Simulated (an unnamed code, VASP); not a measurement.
# Two plane-wave programs on Sr3SiTe

```
CELL_PARAMETERS angstrom
5.95547 0.00000 0.00000
0.00000 5.95547 0.00000
0.00000 0.00000 6.18061
ATOMIC_POSITIONS crystal
Sr 0.50000 0.00000 0.93705
Sr 0.00000 0.50000 0.93705
Sr 0.00000 0.00000 0.48804
Si 0.00000 0.00000 0.00643
Te 0.50000 0.50000 0.63142
```

Alike in both runs: functional PBE; k mesh 6 × 6 × 6; occupations gaussian, width 0.1 eV; no spin polarisation.

The unnamed code relaxed the structure, and its values are those at the end. VASP's run is a single point on that final structure, the one shown.

```csv
,VASP,unnamed code
version,VASP 6.6.1,unnamed code
potentials or method,"VASP PAW PBE potentials, release 64 (Sr_sv, Si, Te)","scalar-relativistic, plane waves, PAW"
plane-wave cutoff (eV),520,420
valence electrons in the cell,40,50
```

```csv
,VASP,unnamed code,unnamed code less VASP
gap on the k mesh at the Fermi level (eV),none,none,-
pressure (GPa),0.0,0.0,-0.06
```

A gap of «none» marks a metal or a gap that the smearing closes. The functional is the same, so the differences come from potentials, cutoffs and numerics. VASP's potentials hold 40 valence electrons a cell and the unnamed code's 50, so a difference there can come from the potentials and not from the codes.

Neither program's run includes spin-orbit coupling.

How long it took:

|  | unnamed code | VASP |
| --- | --- | --- |
| wall time | 246 s | not given |
| run on | 1 thread | 1 core |
| processor | Intel Xeon at 2.5 GHz (Skylake/Cascade Lake) | Intel Xeon Platinum 8488C (Sapphire Rapids) |
| launch command | `dft run input.yaml --threads 1 --pin off --max-ram 2560MiB --backend cpu --events-out ev --progress --plain --runs-dir out` | `mpirun -np 1 vasp_std > vasp.out` |

Each run was timed once on a shared host, so it is rough. The unnamed code's time covers its whole relaxation, of 5 steps. The unnamed code was a development build.
